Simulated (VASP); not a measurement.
Write the native input for VASP 6.6.1 that does the following.

- Task: single point
- Functional: PBE
- Potentials or basis: VASP PAW PBE potentials, release 64 (Yb, I)
- Cutoff: 520 eV
- k mesh: 8 × 8 × 8
- Occupations: gaussian, width 0.05 eV
- Spin: collinear spin
- Starting moments: [0.05, 0.0, 0.0, 0.0] μB
- Dipole correction: no
- Further INCAR settings: ALGO = Normal; EDIFF = 1e-06; NBANDS = 34

The structure of YbI3 lies in POSCAR:

```
YbI3
1.0
    0.0000000000      4.0254604727      4.0254604727
    4.0254604727      0.0000000000      4.0254604727
    4.0254604727      4.0254604727      0.0000000000
Yb I
1 3
Direct
    0.0000000000      0.0000000000      0.0000000000
    0.5000000000      0.5000000000      0.5000000000
    0.2500000000      0.2500000000      0.2500000000
    0.7500000000      0.7500000000      0.7500000000
```

The input as run:

INCAR

```
ALGO     = Normal         # electronic algorithm
EDIFF    = 1E-6           # SCF threshold, eV
ENCUT    = 520            # plane-wave cutoff, eV
GGA      = PE             # functional
ISIF     = 2              # what is computed and relaxed
ISMEAR   = 0              # smearing method
ISPIN    = 2              # spin polarisation
LASPH    = True           # aspherical terms in the spheres
LCHARG   = False          # write CHGCAR
LMAXMIX  = 6              # l up to which the mixer works
LORBIT   = 11             # projections on sites
LREAL    = False          # projectors in reciprocal space
LWAVE    = False          # write WAVECAR
MAGMOM   = 0.05 0 0 0     # initial moments
NBANDS   = 34             # bands
NELM     = 150            # most SCF steps
PREC     = Accurate       # precision mode
SIGMA    = 0.05           # smearing width, eV
```

KPOINTS

```
k-points
0
Gamma
  8 8 8
```

Potentials or basis: VASP PAW PBE potentials, release 64 (Yb, I).

Launch:

```bash
$ cat potpaw_PBE.64/Yb/POTCAR potpaw_PBE.64/I/POTCAR > POTCAR
$ mpirun -np 1 vasp_std > vasp.out
```

Results of the run:

The pressure is 1.2 GPa. The net moment is 0.04 μB per cell, the site moments are Yb +0.02; I +0.00 μB and the valence electrons inside the program's atomic spheres are Yb 21.87; I 4.29.

It took 6.6 min on 1 thread of Intel(R) Xeon(R) 6975P-C (Granite Rapids) (shared host), peak memory 0.48 GiB.
